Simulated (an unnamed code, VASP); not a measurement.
Rh: VASP beside the unnamed code

```
Rh
1.0
     2.73098    0.00000    0.00000
    -1.36549    2.36510    0.00000
     0.00000    0.00000    4.42849
Rh
2
Direct
  0.66667 0.33333 0.75000
  0.33333 0.66667 0.25000
```

Alike in both runs: task single point; functional r2SCAN; k mesh 10 × 10 × 5; occupations fermi-dirac, width 0.2 eV; no spin polarisation.

|  | VASP | unnamed code |
| --- | --- | --- |
| version | VASP 6.6.1 | unnamed code |
| potentials or method | VASP PAW PBE potentials, release 64 (Rh_sv_GW), cutoff 680 eV | plane waves, PAW |
| valence electrons in the cell | 34 | 34 |

|  | VASP | unnamed code | unnamed code less VASP |
| --- | --- | --- | --- |
| pressure (GPa) | -7.7 | -7.8 | -0.12 |
| traceless stress, the component that is largest in VASP (GPa) | -0.74 | -0.73 | +0.015 |

VASP's potentials were made for PBE, not for r2SCAN. The unnamed code's warnings: stress scf threshold loose.
